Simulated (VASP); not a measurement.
A run of VASP 6.6.1 is set up as follows.

INCAR

```
SYSTEM = GaO4
  PREC = Accurate
  ENCUT = 600
  EDIFF = 1E-6
  ISMEAR = 0
  SIGMA = 0.1
  LREAL = .FALSE.
  LASPH = .TRUE.
  NELM = 150
  ALGO = Normal
  ISIF = 3
  LWAVE = .FALSE.
  LCHARG = .FALSE.
  ISPIN = 2
  MAGMOM = 0 1.29 1.29 1.29 1.29
  LORBIT = 11
  GGA = PE
  IBRION = 2
  NSW = 100
  EDIFFG = -0.01
```

The input KPOINTS:

```
Automatic mesh
0
G
  10 10 10
  0 0 0
```

The input POSCAR:

```
GaO4
1.0
    3.9033194535      0.0000000000      0.0000000000
    0.0000000000      3.9033194535      0.0000000000
    0.0000000000      0.0000000000      3.9033194535
Ga O
1 4
Direct
    0.0000000000      0.0000000000      0.0000000000
    0.5000000000      0.5000000000      0.5000000000
    0.5000000000      0.0000000000      0.0000000000
    0.0000000000      0.5000000000      0.0000000000
    0.0000000000      0.0000000000      0.5000000000
```

Potentials or basis: VASP PAW PBE potentials, release 64 (Ga_d, O).

Command:

```console
$ cat potpaw_PBE.64/Ga_d/POTCAR potpaw_PBE.64/O/POTCAR > POTCAR
$ mpirun -np 1 vasp_std > vasp.out
```

(1) What does it give for the site moments?

(2) Estimate the band gap on the k mesh.

Answers

(1) Ga -0.06; O +1.64, +0.86 (each value once) μB.

(2) zero (filled and empty bands overlap).

Cost: the PBE cell relaxation behind this (5 atoms in its input) needed 4.6 min on one MPI rank of AMD EPYC 7R43 (Zen 3). The host was shared, so the time is rough.
